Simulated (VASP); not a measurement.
Write the native input for VASP 6.6.1 that does the following.

```yaml
Task: single point
Functional: PBEsol
Potentials_or_basis: VASP PAW PBE potentials, release 64 (Zr_sv, S)
Cutoff: 500 eV
k_mesh: 9 × 9 × 3
Occupations: gaussian, width 0.05 eV
Spin: no spin polarisation
Dipole_correction: no
Further_INCAR_settings: ALGO = Normal; EDIFF = 1e-06; NBANDS = 33
```

The structure of ZrS2 lies in POSCAR:

```
ZrS2
1.0
   -3.6273863795      0.0000000000      0.0000000000
   -1.8136931898     -3.1414087540      0.0000000000
   -4.9878376412     -2.8797294047     11.7615759980
Zr S
2 4
Direct
   -0.2291750000     -0.2291750000      0.2500000000
   -0.6875250000     -0.6875250000      0.7500000000
   -0.4674430811     -0.4674430811      0.8735425051
   -0.0090930811     -0.0090930811      0.3735425051
    0.5507430811      0.5507430811      0.1264574949
    0.0923930811      0.0923930811      0.6264574949
```

This cell differs from its parent crystal: the part above a cut slid along it.

One way to write it, as run:

INCAR

```
SYSTEM = ZrS2
  ALGO = Normal
  EDIFF = 1E-6
  ENCUT = 500
  GGA = PS
  GGA_COMPAT = .False.
  ISIF = 2
  ISMEAR = 0
  LASPH = .True.
  LCHARG = .False.
  LREAL = .False.
  LWAVE = .False.
  NBANDS = 33
  NELM = 120
  PREC = Accurate
  SIGMA = 0.05
```

KPOINTS

```
k-points
0
Gamma
  9 9 3
  0 0 0
```

Potentials or basis: VASP PAW PBE potentials, release 64 (Zr_sv, S).

The run is started by

```sh
$ cat potpaw_PBE.64/Zr_sv/POTCAR potpaw_PBE.64/S/POTCAR > POTCAR
$ mpirun -np 1 vasp_std > vasp.out
```

Results of the run:

The pressure is 0.1 GPa and the largest force is 0.038 eV/Å. The band gap on the k mesh is 0.78 eV (least direct gap 1.46 eV).

Caveat: the cell differs from its parent crystal (the part above a cut slid along it); semilocal functionals underestimate gaps, and a narrow one can read as zero; the PAW data sets were made with another functional, which shifts forces and pressure a little; this functional lacks dispersion, which binds layers or chains, so the pressure and a relaxed spacing across them are unreliable.

Wall time 7.4 min on 1 thread of Oxide Virtual Turin-like Processor (shared host), peak memory 0.37 GiB.
